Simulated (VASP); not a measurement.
## Si3N4: electric field gradients with PBE

The system is Si3N4.

```
Si N
1.0
     7.60150    0.00000    0.00000
    -3.80075    6.58309    0.00000
     0.00000    0.00000    2.90610
Si N
6 8
Direct
  0.76848 0.17457 0.25000
  0.59391 0.76848 0.75000
  0.82543 0.59391 0.25000
  0.23152 0.82543 0.75000
  0.40609 0.23152 0.25000
  0.17457 0.40609 0.75000
  0.03049 0.33026 0.25000
  0.70023 0.03049 0.75000
  0.66974 0.70023 0.25000
  0.96951 0.66974 0.75000
  0.29977 0.96951 0.25000
  0.33026 0.29977 0.75000
  0.66667 0.33333 0.25000
  0.33333 0.66667 0.75000
```

- Program: VASP 6.6.1
- Task: electric field gradients
- Functional: PBE
- Potentials or basis: VASP PAW PBE potentials, release 64 (Si, N)
- Cutoff: 520 eV
- k mesh: 4 × 4 × 10
- Occupations: fermi-dirac, width 0.02 eV
- Spin: no spin polarisation
- Dipole correction: no
- Further INCAR settings: ALGO = Normal; EDIFF = 1e-08; NBANDS = 45

| Quantity | Value |
| --- | --- |
| Pressure | 5.5 GPa |
| Largest force | 0.045 eV/Å |
| Band gap on the k mesh | 4.32 eV (least direct gap 4.52 eV) |
| Largest electric field gradient by atom | Si +9.5; N -46.6, -46.1 (each value once) V/Å² |

Forces in eV/Å, atoms in the order of the input:
```
Si  -0.021 -0.004  0.000
Si  -0.008 -0.020  0.000
Si   0.014 -0.017  0.000
Si   0.021  0.004  0.000
Si   0.008  0.020  0.000
Si  -0.014  0.017  0.000
N   -0.014 -0.042  0.000
N    0.030 -0.033  0.000
N    0.044  0.009  0.000
N    0.014  0.042  0.000
N   -0.030  0.033  0.000
N   -0.044 -0.009  0.000
N    0.000  0.000  0.000
N    0.000  0.000  0.000
```

Stress tensor (GPa, compression positive):
```
5.53 0.00 0.00
0.00 5.53 0.00
0.00 0.00 5.43
```

Levels at points of the mesh, in eV from the valence-band top:
| k point | band 28 | band 29 | band 30 | band 31 | band 32 | band 33 | band 34 | band 35 | band 36 | band 37 |
| --- | --- | --- | --- | --- | --- | --- | --- | --- | --- | --- |
| (0.00, 0.00, 0.00) | -1.29 | -1.29 | -0.46 | -0.39 | -0.19 | 4.32 | 4.77 | 4.90 | 4.90 | 5.23 |
| (0.50, 0.00, 0.00) | -1.69 | -1.35 | -0.78 | -0.33 | -0.25 | 4.63 | 4.72 | 4.88 | 5.30 | 5.81 |
| (0.00, 0.00, 0.50) | -1.63 | -1.63 | -1.63 | -1.34 | -1.34 | 4.73 | 4.73 | 4.73 | 4.73 | 7.32 |
| (0.50, 0.00, 0.50) | -1.89 | -1.51 | -1.51 | -1.05 | -1.05 | 4.81 | 4.81 | 5.87 | 5.87 | 6.23 |

Electric field gradients, principal values (V/Å²):
```
atom   least  middle  greatest (by size)
1 Si  -3.774  -5.758               9.531
2 Si  -3.774  -5.758               9.532
3 Si  -3.774  -5.758               9.532
4 Si  -3.774  -5.758               9.531
5 Si  -3.774  -5.758               9.532
6 Si  -3.774  -5.758               9.532
 7 N  21.114  25.486             -46.599
 8 N  21.114  25.485             -46.599
 9 N  21.114  25.485             -46.599
10 N  21.114  25.486             -46.599
11 N  21.114  25.485             -46.599
12 N  21.114  25.485             -46.599
13 N  23.057  23.058             -46.115
14 N  23.057  23.058             -46.115
```

It took 2.3 min on 1 thread of Intel(R) Xeon(R) Platinum 8488C (Sapphire Rapids), on a shared host, peak memory 0.32 GiB.

Caveat: the cell stands under pressure; without QUAD_EFG the Cq values of the log hold for a quadrupole moment of 1 mb, not for the nuclei. A hybrid or GW would open this gap; PBE tends to underestimate it.
